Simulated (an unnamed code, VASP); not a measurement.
**Two plane-wave programs on Hf2HC**

```xyz
4
Lattice="1.6456 0.9501 5.1784 -1.6456 0.9501 5.1784 0.0000 -1.9002 5.1784" Properties=species:S:1:pos:R:3 pbc="T T T"
Hf    0.0000    0.0000   11.7360
Hf    0.0000    0.0000    3.7993
H     0.0000    0.0000    0.0000
C     0.0000    0.0000    7.7676
```

Alike in both runs: task single point; functional BLYP; k mesh 10 × 10 × 10; no spin polarisation.

```csv
,VASP,unnamed code
version,VASP 6.6.1,unnamed code
potentials or method,"VASP PAW PBE potentials, release 64 (Hf_pv, H, C), cutoff 600 eV","plane waves, PAW"
occupations,"methfessel-paxton of order 1, width 0.1 eV",cold
valence electrons in the cell,25,57
```

VASP gave:

```
pressure (GPa)                                                : 8.4
traceless stress, the component that is largest in VASP (GPa) : -0.34
rms of the force components (eV/Å)                            : 0.124
```

Q: What did the unnamed code give for the same quantities?

A: Pressure (GPa): 8.5; traceless stress, the component that is largest in VASP (GPa): -0.28; rms of the force components (eV/Å): 0.145.

VASP's potentials were made for PBE, not for BLYP. Atom by atom the forces differ by 0.020 eV/Å (rms over components). VASP's potentials hold 25 valence electrons a cell and the unnamed code's 57, so a difference there can come from the potentials and not from the codes.

Spin-orbit coupling is off throughout.
